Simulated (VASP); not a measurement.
# Rh (P6_3/mmc) in VASP: further runs

The runs below take Rh through single point, with PBEsol.

Everything below comes from runs of VASP 6.6.1. Logs are shortened: lines on timing, memory, paths and dates and some standing lists are left out, and cuts for length are marked.

### Step 1. The cell of the first run

The structure is hexagonal, space group P6_3/mmc (No. 194). Conventional cell: a = 2.703 Å, b = 2.703 Å, c = 4.384 Å, α = 90.00°, β = 90.00°, γ = 120.00°. Rh (site symmetry -6m2) has 12 Rh at 2.69 to 2.70 Å within 3.5 Å.

This isn't the form of Rh at room conditions, which is fcc.

### Step 2. Single point, PBEsol

File INCAR:

```
SYSTEM = Rh
PREC = Accurate
ENCUT = 500
EDIFF = 1E-6
ISMEAR = -1
SIGMA = 0.05
LREAL = .False.
LASPH = .True.
NELM = 120
ALGO = Normal
ISIF = 2
LWAVE = .False.
LCHARG = .False.
GGA = PS
NBANDS = 22
GGA_COMPAT = .False.
```

File KPOINTS:

```
Automatic mesh
0
Gamma
  12 12 7
  0 0 0
```

File POSCAR:

```
Rh
1.0
    2.7033914674      0.0000000000      0.0000000000
   -1.3516962286      2.3412054979      0.0000000000
    0.0000000000      0.0000000000      4.3837537293
Rh
2
Direct
    0.6666666667      0.3333333333      0.7500000000
    0.3333333333      0.6666666667      0.2500000000
```

Potentials or basis: VASP PAW PBE potentials, release 64 (Rh_pv).

Started as:

```bash
$ cat potpaw_PBE.64/Rh_pv/POTCAR > POTCAR
$ mpirun -np 1 vasp_std > vasp.out
```

OUTCAR:

```text
SYSTEM = Rh
   PREC = Accurate
   ENCUT = 500
   EDIFF = 1E-6
   ISMEAR = -1
   LREAL = .False.
   LASPH = .True.
   NELM = 120
   ISIF = 2
   GGA = PS

 ion  position               nearest neighbor table
   1  0.667  0.333  0.750-   2 2.69   2 2.69   2 2.69   2 2.69   2 2.69   2 2.69
   2  0.333  0.667  0.250-   1 2.69   1 2.69   1 2.69   1 2.69   1 2.69   1 2.69

  LATTYP: Found a hexagonal cell.
 ALAT       =     2.7033914674
 C/A-ratio  =     1.6215756327

  Lattice vectors:

 A1 = (   2.7033914674,   0.0000000000,   0.0000000000)
 A2 = (  -1.3516962286,   2.3412054979,   0.0000000000)
 A3 = (   0.0000000000,   0.0000000000,   4.3837537293)

Analysis of symmetry for initial positions (statically):
=====================================================================
 Subroutine PRICEL returns:
 Original cell was already a primitive cell.

 Routine SETGRP: Setting up the symmetry group for a
 hexagonal supercell.

 Subroutine GETGRP returns: Found 24 space group operations
 (whereof 12 operations were pure point group operations)
 out of a pool of 24 trial point group operations.

The static configuration has the point symmetry D_3d.
 The point group associated with its full space group is D_6h.

Analysis of symmetry for dynamics (positions and initial velocities):
=====================================================================
 Subroutine PRICEL returns:
 Original cell was already a primitive cell.

 Routine SETGRP: Setting up the symmetry group for a
 hexagonal supercell.

 Subroutine GETGRP returns: Found 24 space group operations
 (whereof 12 operations were pure point group operations)
 out of a pool of 24 trial point group operations.

The dynamic configuration has the point symmetry D_3d.
 The point group associated with its full space group is D_6h.

 Subroutine INISYM returns: Found 24 space group operations
 (whereof 12 operations are pure point group operations),
 and found     1 'primitive' translations

----------------------------------------------------------------------------------------

                                     Primitive cell

  volume of cell :      27.7456

  direct lattice vectors                    reciprocal lattice vectors
     2.703391467  0.000000000  0.000000000     0.369905732  0.213565269  0.000000000
    -1.351696229  2.341205498  0.000000000     0.000000000  0.427130383  0.000000000
     0.000000000  0.000000000  4.383753729     0.000000000  0.000000000  0.228115004

  length of vectors
     2.703391467  2.703391551  4.383753729     0.427130396  0.427130383  0.228115004

  position of ions in fractional coordinates (direct lattice)
     0.666666667  0.333333333  0.750000000
     0.333333333  0.666666667  0.250000000

  ion indices of the primitive-cell ions
   primitive index   ion index
                 1           1
                 2           2

----------------------------------------------------------------------------------------

 KPOINTS: Automatic mesh

Automatic generation of k-mesh.
 Grid dimensions read from file:
 generate k-points for:   12   12    7

 Generating k-lattice:

  Cartesian coordinates                     Fractional coordinates (reciprocal lattice)
     0.030825478  0.017797106  0.000000000     0.083333333 -0.000000000  0.000000000
     0.000000000  0.035594199  0.000000000     0.000000000  0.083333333  0.000000000
     0.000000000  0.000000000  0.032587858     0.000000000  0.000000000  0.142857143

  Length of vectors
     0.035594200  0.035594199  0.032587858

  Shift w.r.t. Gamma in fractional coordinates (k-lattice)
     0.000000000  0.000000000  0.000000000

 Subroutine IBZKPT returns following result:
 ===========================================

 Found     76 irreducible k-points:

 Following reciprocal coordinates:
            Coordinates               Weight
  0.000000  0.000000  0.000000      1.000000
  0.083333 -0.000000  0.000000      6.000000
  0.166667  0.000000  0.000000      6.000000
  0.250000  0.000000  0.000000      6.000000
  0.333333  0.000000  0.000000      6.000000
  0.416667 -0.000000  0.000000      6.000000
[... 16 lines left out ...]
  0.250000  0.000000  0.142857     12.000000
  0.333333  0.000000  0.142857     12.000000
 [... further k-points ...]
   k-points           NKPTS =     76   k-points in BZ     NKDIM =     76   number of bands    NBANDS=     22
   number of dos      NEDOS =    301   number of ions     NIONS =      2
   total plane-waves  NPLWV =  12800
   dimension x,y,z NGX =    20 NGY =   20 NGZ =   32
   dimension x,y,z NGXF=    40 NGYF=   40 NGZF=   64
   ions per type =               2
   NGX,Y,Z   is equivalent  to a cutoff of  12.30, 12.30, 12.14 a.u.
   NGXF,Y,Z  is equivalent  to a cutoff of  24.60, 24.60, 24.27 a.u.
 SYSTEM =  Rh
   PREC   = accura    normal or accurate (medium, high low for compatibility)
   ISTART =      0    job   : 0-new  1-cont  2-samecut
   ICHARG =      2    charge: 1-file 2-atom 10-const
   ISPIN  =      1    spin polarized calculation?
   LNONCOLLINEAR =      F non collinear calculations
   LSORBIT =      F    spin-orbit coupling
   LASPH  =      T    aspherical Exc in radial PAW
   ENCUT  =  500.0 eV  36.75 Ry    6.06 a.u.   4.93  4.93  7.99*2*pi/ulx,y,z
   NELM   =    120;   NELMIN=  2; NELMDL= -5     # of ELM steps
   EDIFF  = 0.1E-05   stopping-criterion for ELM
   LREAL  =      F    real-space projection
   EDIFFG = 0.1E-04   stopping-criterion for IOM
   NSW    =      0    number of steps for IOM
   IBRION =     -1    ionic relax: 0-MD 1-quasi-New 2-CG
   NFREE  =      0    steps in history (QN), initial steepest desc. (CG)
   ISIF   =      2    stress and relaxation
   ISYM   =      2    0-nonsym 1-usesym 2-fastsym
   POTIM  = 0.5000    time-step for ionic-motion
   TEBEG  =    0.0;   TEEND  =   0.0 temperature during run
   PSTRESS=    0.0 pullay stress
   NELECT =      30.0000    total number of electrons
   NUPDOWN=      -1.0000    fix difference up-down
   EMIN   =  10.00;   EMAX   =-10.00  energy-range for DOS
   EFERMI =   0.00;   METHOD = LEGACY
   ISMEAR =    -1;   SIGMA  =   0.05  broadening in eV -4-tet -1-fermi 0-gaus
   EFERMI_NEDOS =   21; number of points for ismear=-14 and -15
   IALGO  =     38    algorithm
   IMIX   =      4    mixing-type and parameters
     AMIX     =   0.40;   BMIX     =  1.00
     AMIX_MAG =   1.60;   BMIX_MAG =  1.00
  volume/ion in A,a.u.               =      13.87        93.62
  Fermi-wavevector in a.u.,A,eV,Ry     =   1.680288  3.175284 38.414247  2.823368
  Thomas-Fermi vector in A             =   2.764049
   LORBIT       =      0    0 simple, 1 ext, 2 COOP (PROOUT), +10 PAW based schemes
   GGA     = PS    functional components
   LHFCALC =     F    Hartree Fock is set to
   AEXX    =    0.0000 exact exchange contribution
   IVDW    =     0    specifies the selected vdW correction
   LEPSILON=     F    determine dielectric tensor
   LRPA    =     F    only Hartree local field effects (RPA)
 non-spin polarized calculation
  energy-cutoff  :      500.00
  volume of cell :       27.75
 maximum number of plane-waves:       738
 NGX is ok and might be reduce to    20

 number of electron      30.0000011 magnetization

 Free energy of the ion-electron system (eV)
  ---------------------------------------------------
  ext. energy  EPLUGINS =         0.00000000
  ---------------------------------------------------
  free energy    TOTEN  =       -16.19621142 eV

  energy without entropy =      -16.16874850  energy(sigma->0) =      -16.18247996

 E-fermi :  11.6971     XC(G=0): -14.1592

 val. band max:       11.6913628559   @ k =   0.4167   0.1667   0.1429
 cond. band min:      11.7078997622   @ k =   0.0833  -0.0000   0.4286
 fundamental gap:      0.0165369063
 Fermi energy:        11.6971417994

 k-point     1 :       0.0000    0.0000    0.0000
  band No.  band energies     occupation
      1     -35.4478      2.00000
      2     -34.8120      2.00000
      3     -34.8120      2.00000
      4     -34.7212      2.00000
      5     -34.7090      2.00000
      6     -34.7089      2.00000
[... 14 lines left out ...]
     21      29.6997      0.00000
     22      30.3545      0.00000

 k-point     2 :       0.0833   -0.0000    0.0000
  band No.  band energies     occupation
      1     -35.4321      2.00000
      2     -34.8478      2.00000
      3     -34.8236      2.00000
      4     -34.7461      2.00000
      5     -34.7276      2.00000
      6     -34.7147      2.00000
[... 14 lines left out ...]
     21      29.9762      0.00000
     22      30.5174      0.00000

 k-point     3 :       0.1667    0.0000    0.0000
  band No.  band energies     occupation
      1     -35.3873      2.00000
      2     -34.9457      2.00000
      3     -34.8544      2.00000
      4     -34.8461      2.00000
      5     -34.7471      2.00000
      6     -34.7311      2.00000
[... 14 lines left out ...]
     21      30.2727      0.00000
     22      30.4009      0.00000

 k-point     4 :       0.2500    0.0000    0.0000
  band No.  band energies     occupation
      1     -35.3200      2.00000
      2     -35.0797      2.00000
      3     -34.9791      2.00000
      4     -34.8951      2.00000
      5     -34.7798      2.00000
      6     -34.7546      2.00000
[... 14 lines left out ...]
     21      28.5481      0.00000
     22      28.9474      0.00000

 k-point     5 :       0.3333    0.0000    0.0000
  band No.  band energies     occupation
      1     -35.2409      2.00000
      2     -35.2138      2.00000
      3     -35.1083      2.00000
      4     -34.9347      2.00000
      5     -34.8241      2.00000
      6     -34.7790      2.00000
[... 417 lines left out ...]
 k-point    22 :       0.1667    0.0000    0.1429
  band No.  band energies     occupation
      1     -35.3610      2.00000
      2     -34.9369      2.00000
      3     -34.8720      2.00000
      4     -34.8483      2.00000
      5     -34.7579      2.00000
      6     -34.7372      2.00000
[... 14 lines left out ...]
     21      29.7231      0.00000
     22      30.1515      0.00000

 k-point    23 :       0.2500    0.0000    0.1429
  band No.  band energies     occupation
      1     -35.3095      2.00000
      2     -35.0620      2.00000
      3     -35.0006      2.00000
      4     -34.8882      2.00000
      5     -34.7872      2.00000
      6     -34.7616      2.00000
[... 14 lines left out ...]
     21      28.7603      0.00000
     22      28.8452      0.00000

 k-point    24 :       0.3333    0.0000    0.1429
  band No.  band energies     occupation
      1     -35.2873      2.00000
      2     -35.1585      2.00000
      3     -35.1160      2.00000
      4     -34.9271      2.00000
      5     -34.8251      2.00000
      6     -34.7868      2.00000
[... 14 lines left out ...]
     21      27.0046      0.00000
     22      27.2161      0.00000

 [... further k-points ...]

------------------------ aborting loop because EDIFF is reached ----------------------------------------

  FORCE on cell =-STRESS in cart. coord.  units (eV):
  Direction    XX          YY          ZZ          XY          YZ          ZX
  --------------------------------------------------------------------------------------
  -------------------------------------------------------------------------------------
  Total       -1.1042217     -1.1042215     -1.1688325      0.0000002      0.0000000      0.0000000
  in kB      -63.7635147    -63.7635044    -67.4944779      0.0000135      0.0000000      0.0000000
  external PRESSURE =     -65.0071657 kB  Pullay stress =       0.0000000 kB

 VOLUME and BASIS-vectors are now :
 -----------------------------------------------------------------------------
  energy-cutoff  :      500.00
  volume of cell :       27.75
      direct lattice vectors                 reciprocal lattice vectors
     2.703391467  0.000000000  0.000000000     0.369905732  0.213565269  0.000000000
    -1.351696229  2.341205498  0.000000000     0.000000000  0.427130383  0.000000000
     0.000000000  0.000000000  4.383753729     0.000000000  0.000000000  0.228115004

 POSITION                                       TOTAL-FORCE (eV/Angst)
 -----------------------------------------------------------------------------------
      1.35170      0.78040      3.28782         0.000000     -0.000000      0.000000
     -0.00000      1.56080      1.09594        -0.000000      0.000000      0.000000
 -----------------------------------------------------------------------------------
    total drift:                               -0.000000      0.000000     -0.000000

  FREE ENERGIE OF THE ION-ELECTRON SYSTEM (eV)
  ---------------------------------------------------
  free  energy   TOTEN  =       -16.1962114183 eV

  energy  without entropy=      -16.1687485016  energy(sigma->0) =      -16.18247996
```

Wall time 28 s (1 thread of Intel Xeon (Emerald Rapids), shared host); peak memory 0.16 GiB.

Results:

```
Free energy            : -16.1962 eV
Pressure               : -6.5 GPa
Band gap on the k mesh : zero (bands 15 and 16 overlap by 2.40 eV)
```

Stress tensor (GPa, compression positive):
```
-6.38  0.00  0.00
 0.00 -6.38  0.00
 0.00  0.00 -6.75
```

Levels at points of the mesh, in eV from the Fermi level:
```tsv
k point	band 13	band 14	band 15	band 16	band 17	band 18
(0.00, 0.00, 0.00)	-2.51	-1.89	-1.89	0.12	0.12	0.61
(0.50, 0.00, 0.00)	-2.18	0.42	0.60	0.72	2.97	5.05
```

Caveat: the cell stands under tension; the PAW data sets were made with another functional, which shifts forces and pressure a little.

### Step 3. Single point, PBEsol

This run uses another cell than the first one, of 14.30 Å³/atom.

File INCAR:

```
  ALGO = Normal
  EDIFF = 1E-6
  ENCUT = 500
  GGA = PS
  GGA_COMPAT = False
  ISIF = 2
  ISMEAR = -1
  LASPH = True
  LCHARG = False
  LREAL = False
  LWAVE = False
  NBANDS = 22
  NELM = 120
  PREC = Accurate
  SIGMA = 0.05
```

File KPOINTS:

```
k-points
0
Gamma
  12 12 7
```

File POSCAR:

```
Rh
1.0
    2.7309790000      0.0000000000      0.0000000000
   -1.3654900000      2.3650970000      0.0000000000
    0.0000000000      0.0000000000      4.4284890000
Rh
2
Direct
    0.6666666667      0.3333333333      0.7500000000
    0.3333333333      0.6666666667      0.2500000000
```

Potentials or basis: VASP PAW PBE potentials, release 64 (Rh_pv).

Started as:

```bash
$ cat potpaw_PBE.64/Rh_pv/POTCAR > POTCAR
$ mpirun -np 1 vasp_std > vasp.out
```

It took 24 s on 1 thread of Intel Xeon 8481C, shared host; peak memory 0.16 GiB.

It converged, with:

- Free energy: -16.1419 eV
- Pressure: -13.8 GPa
- Band gap on the k mesh: zero (bands 15 and 16 overlap by 2.27 eV)

Stress tensor (GPa, compression positive):
```
-13.57   0.00   0.00
  0.00 -13.57   0.00
  0.00   0.00 -14.14
```

Levels at points of the mesh, in eV from the Fermi level:
```csv
k point,band 11,band 12,band 13,band 14,band 15,band 16,band 17,band 18,band 19,band 20
"(0.00, 0.00, 0.00)",-2.88,-2.39,-2.39,-1.80,-1.80,0.12,0.12,0.65,8.14,15.82
"(0.50, 0.00, 0.00)",-2.59,-2.15,-2.08,0.40,0.57,0.68,2.88,4.90,9.97,10.42
```

Caveat: the cell stands under tension; the PAW data sets were made with another functional, which shifts forces and pressure a little.
